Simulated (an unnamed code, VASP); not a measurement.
# SnICl in VASP and in the unnamed code

File INCAR:

```
  PREC = Accurate
  ENCUT = 400
  EDIFF = 1E-6
  ISMEAR = 0
  SIGMA = 0.01
  LREAL = F
  LASPH = T
  NELM = 200
  ALGO = Normal
  ISIF = 2
  LWAVE = F
  LCHARG = T
  MAGMOM = 0 0 0 0 0 0 0 0 0
  LORBIT = 11
  LSORBIT = T
  GGA_COMPAT = F
  LORBMOM = T
  LDIPOL = T
  IDIPOL = 3
  DIPOL = 0.5 0.5 0.300
  GGA = PE
  LVHAR = T
  LVACPOTAV = T
  NBANDS = 41
  NELMDL = -8
```

File KPOINTS:

```
regular mesh
0
Gamma
  6 6 1
```

The input POSCAR:

```
SnICl
1.0
    4.4006806520      0.0000000000      0.0000000000
   -2.2003403260      3.8111012386      0.0000000000
    0.0000000000      0.0000000000     29.9973608176
Sn Cl I
1 1 1
Direct
    0.0000000000      0.0000000000      0.3063322589
    0.3333333333      0.6666666667      0.3517199418
    0.6666666667      0.3333333333      0.2420269818
```

Input for the unnamed code:

```yaml
crystal:
  lattice:
    - [4.400680652, 0.0, 0.0]
    - [-2.200340326, 3.8111012386, 0.0]
    - [0.0, 0.0, 29.9973608176]
  atoms:
    - { symbol: Sn, position: [0.0, 0.0, 0.3063322589] }
    - { symbol: Cl, position: [0.3333333333, 0.6666666667, 0.3517199418] }
    - { symbol: I, position: [0.6666666667, 0.3333333333, 0.2420269818] }
  periodic: [true, true, false]
kpoints:
  mp_grid: { grid: [6, 6, 1] }
  band_path:
    path:
      - [0.0, 0.0, 0.0]
      - [0.5, 0.0, 0.0]
      - [0.3333333333, 0.3333333333, 0.0]
      - [0.05, 0.0, 0.0]
    npoints: 1
hamiltonian:
  xc: pbe
scf:
  occupations: { method: fixed }
  n_extra_bands: 8
magnetization:
  noncollinear: true
  spin_orbit: true
output:
  forces: true
  stress: true
  eigenvalues: true
```

Alike in both runs: task single point; functional PBE; k mesh 6 × 6 × 1; non-collinear spin, spin-orbit coupling.

|  | VASP | unnamed code |
| --- | --- | --- |
| version | VASP 6.6.1 | unnamed code |
| potentials or method | VASP PAW PBE potentials, release 64 (Sn_d, Cl, I) | plane waves, PAW |
| plane-wave cutoff (eV) | 400 | 420 |
| occupations | gaussian, width 0.01 eV | fixed |
| valence electrons in the cell | 28 | 38 |

|  | VASP | unnamed code | unnamed code less VASP |
| --- | --- | --- | --- |
| rms of the force components (eV/Å) | 0.050 | 0.049 | -0.0014 |

Atom by atom the forces differ by 0.001 eV/Å (rms over components). VASP's potentials hold 28 valence electrons a cell and the unnamed code's 38, so a difference there can come from the potentials and not from the codes.

Time and hardware:

|  | VASP | unnamed code |
| --- | --- | --- |
| wall time | not given | 20 s |
| run on | 1 core | 4 threads |
| processor | Intel Xeon 8259CL | Arm Neoverse V2 |
| launch command | `mpirun -np 1 vasp_ncl > vasp.out` | `dft run input.yaml --threads 4 --pin off --max-ram 5529MiB --backend cpu --events-out ev --progress --plain --runs-dir out` |

Each time is that of a single run on a shared host, so it is rough. A time includes anything else that the run computed. The unnamed code was a development build. These times show the scale of the cost.
